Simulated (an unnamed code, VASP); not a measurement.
## Cu3Pt in VASP and in the unnamed code

```
CELL_PARAMETERS angstrom
3.62860 0.00000 0.00000
0.00000 3.62860 0.00000
0.00000 0.00000 3.62860
ATOMIC_POSITIONS crystal
Cu 0.00000 0.50000 0.50000
Cu 0.50000 0.00000 0.50000
Cu 0.50000 0.50000 0.00000
Pt 0.00000 0.00000 0.00000
```

Alike in both runs: functional LDA; k mesh 12 × 12 × 12; occupations gaussian, width 0.1 eV; no spin polarisation.

The unnamed code relaxed the structure, and its values are those at the end. VASP's run is a single point on that final structure, the one shown.

|  | VASP | unnamed code |
| --- | --- | --- |
| version | VASP 6.6.1 | unnamed code |
| potentials or method | VASP PAW LDA potentials, release 64 (Cu, Pt) | scalar-relativistic, plane waves, PAW |
| plane-wave cutoff (eV) | 600 | 420 |
| valence electrons in the cell | 43 | 75 |

```tsv
	VASP	unnamed code	unnamed code less VASP
gap on the k mesh at the Fermi level (eV)	none	none	-
pressure (GPa)	0.8	0.0	-0.77
```

The unnamed code warns that its potentials were made for another functional, while VASP's fit it. LDA's correlation is that of Perdew and Zunger in VASP and of Perdew and Wang (1992) in the unnamed code. A gap of «none» marks a metal or a gap that the smearing closes. VASP's potentials hold 43 valence electrons a cell and the unnamed code's 75, so a difference there can come from the potentials and not from the codes.

Neither program's run includes spin-orbit coupling.

Cost of the runs:

|  | VASP | unnamed code |
| --- | --- | --- |
| wall time | not given | 19 s |
| run on | 1 core | 2 threads |
| processor | Intel Xeon 8259CL | AMD EPYC 7R13 (Zen 3) |
| launch command | `mpirun -np 1 vasp_std > vasp.out` | `dft run input.yaml --threads 2 --pin off --max-ram 32768MiB --backend cpu --events-out ev --progress --plain --runs-dir out` |

Each time is that of a single run on a host shared with other jobs, which can slow it. The unnamed code's time covers its whole relaxation, of 5 steps. The unnamed code was a development build.
